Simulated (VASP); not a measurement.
# InSb (Pmmn) in VASP: single point with PBE

Aim: the single point of InSb with PBE.

All numbers are computed with VASP 6.6.1; they aren't measurements. Logs are shortened: lines on timing, memory, paths and dates and some standing lists are left out, and cuts for length are marked.

### Step 1. The cell of the first run

The structure is orthorhombic, space group Pmmn (No. 59). The conventional cell has a = 6.071 Å, b = 6.099 Å, c = 3.258 Å, α = 90.00°, β = 90.00°, γ = 90.00°. In (site symmetry mm2) has 8 Sb at 3.13 to 3.97 Å and 2 In at 3.26 Å within 4.1 Å. Within 4.1 Å of Sb (site symmetry mm2) lie 8 In at 3.13 to 3.97 Å and 2 Sb at 3.26 Å.

### Step 2. Single point, PBE

The input, INCAR:

```
SYSTEM = InSb
  PREC = Accurate
  ENCUT = 500
  EDIFF = 1E-6
  ISMEAR = 0
  SIGMA = 0.1
  LREAL = .FALSE.
  LASPH = .TRUE.
  NELM = 120
  ALGO = Normal
  ISIF = 2
  LWAVE = .FALSE.
  LCHARG = .FALSE.
  GGA = PE
  NBANDS = 26
  GGA_COMPAT = .FALSE.
```

The input, KPOINTS:

```
regular mesh
0
G
  8 8 14
  0 0 0
```

The input, POSCAR:

```
InSb
1.0
    6.0710686584      0.0000000000      0.0000000000
    0.0000000000      6.0992825876      0.0000000000
    0.0000000000      0.0000000000      3.2579628043
In Sb
2 2
Direct
    0.0000000000      0.0000000000      0.0135422601
    0.5000000000      0.5000000000      0.9864577399
    0.0000000000      0.5000000000      0.2342170131
    0.5000000000      0.0000000000      0.7657829869
```

Potentials or basis: VASP PAW PBE potentials, release 64 (In_d, Sb).

The run is started by

```console
$ cat potpaw_PBE.64/In_d/POTCAR potpaw_PBE.64/Sb/POTCAR > POTCAR
$ mpirun -np 1 vasp_std > vasp.out
```

OUTCAR:

```text
SYSTEM = InSb
   PREC = Accurate
   ENCUT = 500
   EDIFF = 1E-6
   ISMEAR = 0
   LREAL = .FALSE.
   LASPH = .TRUE.
   NELM = 120
   ISIF = 2
   GGA = PE

 ion  position               nearest neighbor table
   1  0.000  0.000  0.014-   3 3.13   3 3.13   4 3.14   4 3.14   4 3.90   4 3.90
   2  0.500  0.500  0.986-   4 3.13   4 3.13   3 3.14   3 3.14   3 3.90   3 3.90
   3  0.000  0.500  0.234-   1 3.13   1 3.13   2 3.14   2 3.14   2 3.90   2 3.90
   4  0.500  0.000  0.766-   2 3.13   2 3.13   1 3.14   1 3.14   1 3.90   1 3.90

  LATTYP: Found a simple orthorhombic cell.
 ALAT       =     3.2579628043
 B/A-ratio  =     1.8634554852
 C/A-ratio  =     1.8721154764

  Lattice vectors:

 A1 = (   0.0000000000,   0.0000000000,   3.2579628043)
 A2 = (   6.0710686584,   0.0000000000,   0.0000000000)
 A3 = (   0.0000000000,   6.0992825876,   0.0000000000)

Analysis of symmetry for initial positions (statically):
=====================================================================
 Subroutine PRICEL returns:
 Original cell was already a primitive cell.

 Routine SETGRP: Setting up the symmetry group for a
 simple orthorhombic supercell.

 Subroutine GETGRP returns: Found  8 space group operations
 (whereof  4 operations were pure point group operations)
 out of a pool of  8 trial point group operations.

The static configuration has the point symmetry C_2v.
 The point group associated with its full space group is D_2h.

Analysis of symmetry for dynamics (positions and initial velocities):
=====================================================================
 Subroutine PRICEL returns:
 Original cell was already a primitive cell.

 Routine SETGRP: Setting up the symmetry group for a
 simple orthorhombic supercell.

 Subroutine GETGRP returns: Found  8 space group operations
 (whereof  4 operations were pure point group operations)
 out of a pool of  8 trial point group operations.

The dynamic configuration has the point symmetry C_2v.
 The point group associated with its full space group is D_2h.

 Subroutine INISYM returns: Found  8 space group operations
 (whereof  4 operations are pure point group operations),
 and found     1 'primitive' translations

----------------------------------------------------------------------------------------

                                     Primitive cell

  volume of cell :     120.6396

  direct lattice vectors                    reciprocal lattice vectors
     6.071068658  0.000000000  0.000000000     0.164715647  0.000000000  0.000000000
     0.000000000  6.099282588  0.000000000     0.000000000  0.163953709  0.000000000
     0.000000000  0.000000000  3.257962804     0.000000000  0.000000000  0.306940275

  length of vectors
     6.071068658  6.099282588  3.257962804     0.164715647  0.163953709  0.306940275

  position of ions in fractional coordinates (direct lattice)
     0.000000000  0.000000000  0.013542260
     0.500000000  0.500000000  0.986457740
     0.000000000  0.500000000  0.234217013
     0.500000000  0.000000000  0.765782987

  ion indices of the primitive-cell ions
   primitive index   ion index
                 1           1
                 2           2
                 3           3
                 4           4

----------------------------------------------------------------------------------------

 KPOINTS: regular mesh

Automatic generation of k-mesh.
 Grid dimensions read from file:
 generate k-points for:    8    8   14

 Generating k-lattice:

  Cartesian coordinates                     Fractional coordinates (reciprocal lattice)
     0.020589456  0.000000000  0.000000000     0.125000000  0.000000000  0.000000000
     0.000000000  0.020494214  0.000000000     0.000000000  0.125000000  0.000000000
     0.000000000  0.000000000  0.021924305     0.000000000  0.000000000  0.071428571

  Length of vectors
     0.020589456  0.020494214  0.021924305

  Shift w.r.t. Gamma in fractional coordinates (k-lattice)
     0.000000000  0.000000000  0.000000000

 Subroutine IBZKPT returns following result:
 ===========================================

 Found    200 irreducible k-points:

 Following reciprocal coordinates:
            Coordinates               Weight
  0.000000  0.000000  0.000000      1.000000
  0.125000  0.000000  0.000000      2.000000
  0.250000  0.000000  0.000000      2.000000
  0.375000  0.000000  0.000000      2.000000
  0.500000  0.000000  0.000000      1.000000
  0.000000  0.125000  0.000000      2.000000
[... 16 lines left out ...]
  0.250000  0.500000  0.000000      2.000000
  0.375000  0.500000  0.000000      2.000000
 [... further k-points ...]
   k-points           NKPTS =    200   k-points in BZ     NKDIM =    200   number of bands    NBANDS=     26
   number of dos      NEDOS =    301   number of ions     NIONS =      4
   total plane-waves  NPLWV =  55296
   dimension x,y,z NGX =    48 NGY =   48 NGZ =   24
   dimension x,y,z NGXF=    96 NGYF=   96 NGZF=   48
   ions per type =               2   2
   NGX,Y,Z   is equivalent  to a cutoff of  13.14, 13.08, 12.25 a.u.
   NGXF,Y,Z  is equivalent  to a cutoff of  26.29, 26.17, 24.49 a.u.
 SYSTEM =  InSb
   PREC   = accura    normal or accurate (medium, high low for compatibility)
   ISTART =      0    job   : 0-new  1-cont  2-samecut
   ICHARG =      2    charge: 1-file 2-atom 10-const
   ISPIN  =      1    spin polarized calculation?
   LNONCOLLINEAR =      F non collinear calculations
   LSORBIT =      F    spin-orbit coupling
   LASPH  =      T    aspherical Exc in radial PAW
   ENCUT  =  500.0 eV  36.75 Ry    6.06 a.u.  11.07 11.12  5.94*2*pi/ulx,y,z
   NELM   =    120;   NELMIN=  2; NELMDL= -5     # of ELM steps
   EDIFF  = 0.1E-05   stopping-criterion for ELM
   LREAL  =      F    real-space projection
   EDIFFG = 0.1E-04   stopping-criterion for IOM
   NSW    =      0    number of steps for IOM
   IBRION =     -1    ionic relax: 0-MD 1-quasi-New 2-CG
   NFREE  =      0    steps in history (QN), initial steepest desc. (CG)
   ISIF   =      2    stress and relaxation
   ISYM   =      2    0-nonsym 1-usesym 2-fastsym
   POTIM  = 0.5000    time-step for ionic-motion
   TEBEG  =    0.0;   TEEND  =   0.0 temperature during run
   PSTRESS=    0.0 pullay stress
   NELECT =      36.0000    total number of electrons
   NUPDOWN=      -1.0000    fix difference up-down
   EMIN   =  10.00;   EMAX   =-10.00  energy-range for DOS
   EFERMI =   0.00;   METHOD = LEGACY
   ISMEAR =     0;   SIGMA  =   0.10  broadening in eV -4-tet -1-fermi 0-gaus
   EFERMI_NEDOS =   21; number of points for ismear=-14 and -15
   IALGO  =     38    algorithm
   IMIX   =      4    mixing-type and parameters
     AMIX     =   0.40;   BMIX     =  1.00
     AMIX_MAG =   1.60;   BMIX_MAG =  1.00
  volume/ion in A,a.u.               =      30.16       203.53
  Fermi-wavevector in a.u.,A,eV,Ry     =   1.093987  2.067336 16.283568  1.196808
  Thomas-Fermi vector in A             =   2.230283
   LORBIT       =      0    0 simple, 1 ext, 2 COOP (PROOUT), +10 PAW based schemes
   GGA     = PE    functional components
   LHFCALC =     F    Hartree Fock is set to
   AEXX    =    0.0000 exact exchange contribution
   IVDW    =     0    specifies the selected vdW correction
   LEPSILON=     F    determine dielectric tensor
   LRPA    =     F    only Hartree local field effects (RPA)
 non-spin polarized calculation
 Gauss-broadening in eV      SIGMA  =   0.10
  energy-cutoff  :      500.00
  volume of cell :      120.64
 maximum number of plane-waves:      3100
 NGX is ok and might be reduce to    48

 number of electron      36.0000002 magnetization

 Free energy of the ion-electron system (eV)
  ---------------------------------------------------
  ext. energy  EPLUGINS =         0.00000000
  ---------------------------------------------------
  free energy    TOTEN  =       -13.31813803 eV

  energy without entropy =      -13.30986718  energy(sigma->0) =      -13.31400260

 E-fermi :   6.3467     XC(G=0):  -9.5804

 val. band max:        6.3463781759   @ k =   0.3750   0.1250   0.2143
 cond. band min:       6.3537639280   @ k =   0.5000   0.1250   0.2143
 fundamental gap:      0.0073857521
 Fermi energy:         6.3466928111

 k-point     1 :       0.0000    0.0000    0.0000
  band No.  band energies     occupation
      1      -8.3328      2.00000
      2      -8.3063      2.00000
      3      -8.1995      2.00000
      4      -8.1040      2.00000
      5      -8.0970      2.00000
      6      -8.0451      2.00000
[... 18 lines left out ...]
     25      14.4115      0.00000
     26      14.5489      0.00000

 k-point     2 :       0.1250    0.0000    0.0000
  band No.  band energies     occupation
      1      -8.3314      2.00000
      2      -8.3070      2.00000
      3      -8.1942      2.00000
      4      -8.1020      2.00000
      5      -8.0993      2.00000
      6      -8.0476      2.00000
[... 18 lines left out ...]
     25      13.8246      0.00000
     26      14.2098      0.00000

 k-point     3 :       0.2500    0.0000    0.0000
  band No.  band energies     occupation
      1      -8.3277      2.00000
      2      -8.3091      2.00000
      3      -8.1796      2.00000
      4      -8.1066      2.00000
      5      -8.0962      2.00000
      6      -8.0545      2.00000
[... 18 lines left out ...]
     25      12.7699      0.00000
     26      13.7085      0.00000

 k-point     4 :       0.3750    0.0000    0.0000
  band No.  band energies     occupation
      1      -8.3227      2.00000
      2      -8.3126      2.00000
      3      -8.1593      2.00000
      4      -8.1195      2.00000
      5      -8.0872      2.00000
      6      -8.0646      2.00000
[... 18 lines left out ...]
     25      13.0386      0.00000
     26      13.1511      0.00000
[... 496 lines left out ...]
      1      -8.3170      2.00000
      2      -8.3170      2.00000
      3      -8.1362      2.00000
      4      -8.1362      2.00000
      5      -8.0763      2.00000
      6      -8.0763      2.00000
[... 18 lines left out ...]
     25      13.2755      0.00000
     26      13.2755      0.00000

 k-point    23 :       0.2500    0.5000    0.0000
  band No.  band energies     occupation
      1      -8.3165      2.00000
      2      -8.3165      2.00000
      3      -8.1318      2.00000
      4      -8.1318      2.00000
      5      -8.0766      2.00000
      6      -8.0766      2.00000
[... 18 lines left out ...]
     25      13.4842      0.00000
     26      13.4842      0.00000

 k-point    24 :       0.3750    0.5000    0.0000
  band No.  band energies     occupation
      1      -8.3160      2.00000
      2      -8.3160      2.00000
      3      -8.1272      2.00000
      4      -8.1272      2.00000
      5      -8.0768      2.00000
      6      -8.0768      2.00000
[... 18 lines left out ...]
     25      13.7424      0.00000
     26      13.7424      0.00000

 [... further k-points ...]

------------------------ aborting loop because EDIFF is reached ----------------------------------------

  FORCE on cell =-STRESS in cart. coord.  units (eV):
  Direction    XX          YY          ZZ          XY          YZ          ZX
  --------------------------------------------------------------------------------------
  -------------------------------------------------------------------------------------
  Total       -1.6085168     -1.6155607     -1.7051291      0.0000000      0.0000000      0.0000000
  in kB      -21.3622089    -21.4557566    -22.6452869      0.0000000      0.0000000      0.0000000
  external PRESSURE =     -21.8210841 kB  Pullay stress =       0.0000000 kB

 VOLUME and BASIS-vectors are now :
 -----------------------------------------------------------------------------
  energy-cutoff  :      500.00
  volume of cell :      120.64
      direct lattice vectors                 reciprocal lattice vectors
     6.071068658  0.000000000  0.000000000     0.164715647  0.000000000  0.000000000
     0.000000000  6.099282588  0.000000000     0.000000000  0.163953709  0.000000000
     0.000000000  0.000000000  3.257962804     0.000000000  0.000000000  0.306940275

 POSITION                                       TOTAL-FORCE (eV/Angst)
 -----------------------------------------------------------------------------------
      0.00000      0.00000      0.04412         0.000000      0.000000     -0.001916
      3.03553      3.04964      3.21384         0.000000      0.000000      0.001916
      0.00000      3.04964      0.76307         0.000000      0.000000      0.001514
      3.03553      0.00000      2.49489         0.000000      0.000000     -0.001514
 -----------------------------------------------------------------------------------
    total drift:                                0.000000     -0.000000      0.000000

  FREE ENERGIE OF THE ION-ELECTRON SYSTEM (eV)
  ---------------------------------------------------
  free  energy   TOTEN  =       -13.3181380257 eV

  energy  without entropy=      -13.3098671768  energy(sigma->0) =      -13.31400260
```

Wall time 9.2 min (1 thread of Oxide Virtual Turin-like, shared host); peak memory 0.57 GiB.

What came out:

| Quantity | Value |
| --- | --- |
| Free energy | -13.3181 eV |
| Pressure | -2.2 GPa |
| Band gap on the k mesh | zero (bands 18 and 19 overlap by 2.49 eV) |

Stress tensor (GPa, compression positive):
```
-2.14  0.00  0.00
 0.00 -2.15  0.00
 0.00  0.00 -2.26
```

Caveat: spin-orbit coupling is left out, which moves the levels of the heavy elements.
